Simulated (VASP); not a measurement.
# GaN (P1) in VASP: notebook, part 2 of 2

VASP 6.6.1. Earlier steps stand in the parts before.

### 3 Single point, LDA

File INCAR:

```
PREC = Accurate
ENCUT = 520
EDIFF = 1E-7
ISMEAR = 0
SIGMA = 0.05
LREAL = F
LASPH = T
NELM = 100
ALGO = Normal
ISIF = 2
LWAVE = F
LCHARG = F
GGA = CA
NBANDS = 46
```

File KPOINTS:

```
regular mesh
0
Gamma
  10 10 3
```

File POSCAR:

```
GaN
1.0
   -3.1799996605      0.0000000000      0.0000000000
   -1.5899998302     -2.7539604900      0.0000000000
   -1.2719998642      0.0000000000     10.3320000000
Ga N
4 4
Direct
   -0.0291666667      0.3333333333      0.9062500000
    0.1708333333      0.3333333333      0.4062500000
    0.6041666667      0.6666666667      0.1562500000
    0.4041666667      0.6666666667      0.6562500000
    0.2958333333      0.3333333333      0.0937500000
    0.0958333333      0.3333333333      0.5937500000
    0.5291666667      0.6666666667      0.3437500000
    0.3291666667      0.6666666667      0.8437500000
```

Potentials or basis: VASP PAW LDA potentials, release 64 (Ga_d, N).

On the command line:

```console
$ cat potpaw_LDA.64/Ga_d/POTCAR potpaw_LDA.64/N/POTCAR > POTCAR
$ mpirun -np 1 vasp_std > vasp.out
```

OUTCAR:

```text
PREC = Accurate
   ENCUT = 520
   EDIFF = 1E-7
   ISMEAR = 0
   LREAL = F
   LASPH = T
   NELM = 100
   ISIF = 2
   GGA = CA

 ion  position               nearest neighbor table
   1  0.971  0.333  0.906-   8 1.95   8 1.95   8 1.95   5 2.32   3 2.76
   2  0.171  0.333  0.406-   6 1.94   7 1.95   7 1.95   7 1.95
   3  0.604  0.667  0.156-   7 1.94   5 1.95   5 1.95   5 1.95   1 2.76
   4  0.404  0.667  0.656-   8 1.94   6 1.95   6 1.95   6 1.95
   5  0.296  0.333  0.094-   3 1.95   3 1.95   3 1.95   1 2.32
   6  0.096  0.333  0.594-   2 1.94   4 1.95   4 1.95   4 1.95
   7  0.529  0.667  0.344-   3 1.94   2 1.95   2 1.95   2 1.95
   8  0.329  0.667  0.844-   4 1.94   1 1.95   1 1.95   1 1.95

  LATTYP: Found a base centered monoclinic cell.
 ALAT       =     3.1799996605
 B/A-ratio  =     1.7320508076
 C/A-ratio  =     3.2735868812
 COS(beta)  =    -0.1221901280

  Lattice vectors:

 A1 = (   1.5899998303,  -2.7539604900,   0.0000000000)
 A2 = (   1.5899998302,   2.7539604900,   0.0000000000)
 A3 = (  -1.2719998642,   0.0000000000,  10.3320000000)

Analysis of symmetry for initial positions (statically):
=====================================================================
 Subroutine PRICEL returns:
 Original cell was already a primitive cell.

 Routine SETGRP: Setting up the symmetry group for a
 base centered monoclinic supercell.

 Subroutine GETGRP returns: Found  1 space group operations
 (whereof  1 operations were pure point group operations)
 out of a pool of  4 trial point group operations.

The static configuration has the point symmetry C_1 .

Analysis of symmetry for dynamics (positions and initial velocities):
=====================================================================
 Subroutine PRICEL returns:
 Original cell was already a primitive cell.

 Routine SETGRP: Setting up the symmetry group for a
 base centered monoclinic supercell.

[... 134 lines left out ...]
   IMIX   =      4    mixing-type and parameters
     AMIX     =   0.40;   BMIX     =  1.00
     AMIX_MAG =   1.60;   BMIX_MAG =  1.00
  volume/ion in A,a.u.               =      11.31        76.33
  Fermi-wavevector in a.u.,A,eV,Ry     =   1.517036  2.866783 31.312431  2.301399
  Thomas-Fermi vector in A             =   2.626346
   LORBIT       =      0    0 simple, 1 ext, 2 COOP (PROOUT), +10 PAW based schemes
   GGA     = CA    functional components
   LHFCALC =     F    Hartree Fock is set to
   AEXX    =    0.0000 exact exchange contribution
   IVDW    =     0    specifies the selected vdW correction
   LEPSILON=     F    determine dielectric tensor
   LRPA    =     F    only Hartree local field effects (RPA)
 non-spin polarized calculation
 Gauss-broadening in eV      SIGMA  =   0.05
  energy-cutoff  :      520.00
  volume of cell :       90.48
 maximum number of plane-waves:      2455
   NGX = 11   NGY = 11   NGZ = 39

 number of electron      71.9999993 magnetization

 Free energy of the ion-electron system (eV)
  ---------------------------------------------------
  ext. energy  EPLUGINS =         0.00000000
  ---------------------------------------------------
  free energy    TOTEN  =       -54.59541746 eV

  energy without entropy =      -54.59541746  energy(sigma->0) =      -54.59541746

 E-fermi :   5.7386     XC(G=0): -12.2062

 val. band max:        5.4927176431   @ k =   0.0000   0.0000   0.0000
 cond. band min:       6.7509590035   @ k =   0.0000   0.0000   0.0000
 fundamental gap:      1.2582413604
 Fermi energy:         5.7386395891

 k-point     1 :       0.0000    0.0000    0.0000
  band No.  band energies     occupation
      1     -10.7839      2.00000
      2     -10.2581      2.00000
      3     -10.0187      2.00000
      4      -9.6041      2.00000
      5      -8.8350      2.00000
      6      -8.7920      2.00000
[... 1165 lines left out ...]
     45      14.0400      0.00000
     46      14.8428      0.00000

 [... further k-points ...]
[... 5 lines left out ...]
  --------------------------------------------------------------------------------------
  -------------------------------------------------------------------------------------
  Total       -5.8040510     -2.0935040      0.0694908      0.3701128      1.0067126      2.4772258
  in kB     -102.7714835    -37.0693698      1.2304636      6.5535338     17.8257125     43.8638752
  external PRESSURE =     -46.2034632 kB  Pullay stress =       0.0000000 kB

 VOLUME and BASIS-vectors are now :
 -----------------------------------------------------------------------------
  energy-cutoff  :      520.00
  volume of cell :       90.48
      direct lattice vectors                 reciprocal lattice vectors
    -3.179999661  0.000000000  0.000000000    -0.314465442  0.181556708 -0.038714673
    -1.589999830 -2.753960490  0.000000000     0.000000000 -0.363113416  0.000000000
    -1.271999864  0.000000000 10.332000000     0.000000000  0.000000000  0.096786682

 POSITION                                       TOTAL-FORCE (eV/Angst)
 -----------------------------------------------------------------------------------
     -4.77000     -0.91799      9.36338        -0.783762      0.285021      0.190977
     -1.59000     -0.91799      4.19738         0.011391     -0.005338     -0.351523
     -3.18000     -1.83597      1.61438         0.085982     -0.463027      0.255928
     -3.18000     -1.83597      6.78038        -0.046570     -0.070993     -0.394821
     -1.59000     -0.91799      0.96863         0.889501      0.671768     -0.347166
     -1.59000     -0.91799      6.13463        -0.002921     -0.027023      0.291576
     -3.18000     -1.83597      3.55163         0.044045      0.058004      0.388007
     -3.18000     -1.83597      8.71762        -0.197665     -0.448410     -0.032977
 -----------------------------------------------------------------------------------
    total drift:                                0.000344      0.000108      0.000672

  FREE ENERGIE OF THE ION-ELECTRON SYSTEM (eV)
  ---------------------------------------------------
  free  energy   TOTEN  =       -54.5954174632 eV

  energy  without entropy=      -54.5954174632  energy(sigma->0) =      -54.59541746
```

OSZICAR:

```text
N       E                     dE             d eps       ncg     rms          rms(c)
DAV:   1     0.794790872889E+03    0.79479E+03   -0.32726E+04 15612   0.293E+03
DAV:   2     0.982149072145E+02   -0.69658E+03   -0.65971E+03 14288   0.720E+02
DAV:   3    -0.508645174449E+02   -0.14908E+03   -0.14442E+03 16186   0.220E+02
DAV:   4    -0.623901616636E+02   -0.11526E+02   -0.11404E+02 17614   0.634E+01
DAV:   5    -0.627433808364E+02   -0.35322E+00   -0.35240E+00 17462   0.114E+01    0.150E+01
DAV:   6    -0.545555691964E+02    0.81878E+01   -0.25685E+01 26716   0.609E+01    0.423E+00
DAV:   7    -0.547259998855E+02   -0.17043E+00   -0.37009E+00 15638   0.103E+01    0.365E+00
DAV:   8    -0.546195550941E+02    0.10644E+00   -0.42236E-01 21902   0.793E+00    0.971E-01
DAV:   9    -0.545941608767E+02    0.25394E-01   -0.12048E-01 22048   0.472E+00    0.414E-01
DAV:  10    -0.545956354694E+02   -0.14746E-02   -0.14930E-02 15532   0.112E+00    0.289E-01
DAV:  11    -0.545954978495E+02    0.13762E-03   -0.14956E-03 20462   0.102E+00    0.130E-01
DAV:  12    -0.545954250338E+02    0.72816E-04   -0.71150E-04 24758   0.352E-01    0.235E-02
DAV:  13    -0.545954186056E+02    0.64282E-05   -0.16251E-04 19550   0.205E-01    0.224E-02
DAV:  14    -0.545954177768E+02    0.82883E-06   -0.37868E-05 22722   0.775E-02    0.131E-02
DAV:  15    -0.545954174306E+02    0.34619E-06   -0.93426E-06 21554   0.398E-02    0.785E-03
DAV:  16    -0.545954175237E+02   -0.93030E-07   -0.41309E-06 16468   0.138E-02    0.313E-03
DAV:  17    -0.545954174632E+02    0.60441E-07   -0.10462E-07  9634   0.155E-02
   1 F= -.54595417E+02 E0= -.54595417E+02  d E =-.293331E-14
```

Run time: 11 min. Hardware: 1 thread of Intel Xeon Platinum 8375C at 2.90GHz (Ice Lake), shared host; peak memory 0.5 GiB.

What came out:

- Free energy: -54.5954 eV
- Pressure: -4.6 GPa
- Largest force: 1.167 eV/Å
- Band gap on the k mesh: 1.26 eV, direct

Forces on the atoms (eV/Å):
```
Ga  -0.784  0.285  0.191
Ga   0.011 -0.005 -0.352
Ga   0.086 -0.463  0.256
Ga  -0.047 -0.071 -0.395
N    0.890  0.672 -0.347
N   -0.003 -0.027  0.292
N    0.044  0.058  0.388
N   -0.198 -0.448 -0.033
```

Caveat: forces of over 1 eV/Å act on the atoms, so gaps and moduli don't describe the material at rest.
